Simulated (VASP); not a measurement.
Set up this calculation in VASP 6.6.1, as the native input.

| Item | Value |
| --- | --- |
| Task | single point |
| Functional | PBE |
| Potentials or basis | VASP PAW PBE potentials, release 64 (Tl_d, Ga_d) |
| Cutoff | 520 eV |
| k mesh | 6 × 6 × 2 |
| Occupations | gaussian, width 0.1 eV |
| Spin | no spin polarisation |
| Dipole correction | no |
| Further INCAR settings | ALGO = Fast; EDIFF = 1e-06; NBANDS = 48 |

The structure of Tl5Ga lies in POSCAR:

```
Tl5Ga
1.0
    6.4021243034      0.0000000000      0.0000000000
   -3.2010621517      5.5444022850      0.0000000000
    0.0000000000      0.0000000000      8.6744174471
Tl Ga
5 1
Direct
    0.0000000000      0.0000000000      0.3165803680
    0.0000000000      0.0000000000      0.6834196320
    0.5000000000      0.0000000000      0.0000000000
    0.0000000000      0.5000000000      0.0000000000
    0.5000000000      0.5000000000      0.0000000000
    0.0000000000      0.0000000000      0.0000000000
```

The cell was generated, and may not be a known phase.

The input as run:

INCAR

```
PREC = Accurate
ENCUT = 520
EDIFF = 1E-6
ISMEAR = 0
SIGMA = 0.1
LREAL = F
LASPH = T
NELM = 60
ALGO = Fast
ISIF = 2
LWAVE = F
LCHARG = T
GGA = PE
LELF = T
LVHAR = T
NBANDS = 48
```

KPOINTS

```
regular mesh
0
Gamma
  6 6 2
```

Potentials or basis: VASP PAW PBE potentials, release 64 (Tl_d, Ga_d).

Run with:

```console
$ cat potpaw_PBE.64/Tl_d/POTCAR potpaw_PBE.64/Ga_d/POTCAR > POTCAR
$ mpirun -np 1 vasp_std > vasp.out
```

Results of the run:

```
Pressure               : 0.1 GPa
Largest force          : 0.004 eV/Å
Band gap on the k mesh : zero (bands 39 and 40 overlap by 2.11 eV)
```

Caveat: the k points lie up to 0.36 Å⁻¹ apart, too coarse for converged energies and pressures of a metal; spin-orbit coupling is left out, which moves the levels of the heavy elements.

It took 4.1 min on 1 thread of Intel(R) Xeon(R) Platinum 8488C (Sapphire Rapids) (shared host), peak memory 0.49 GiB.
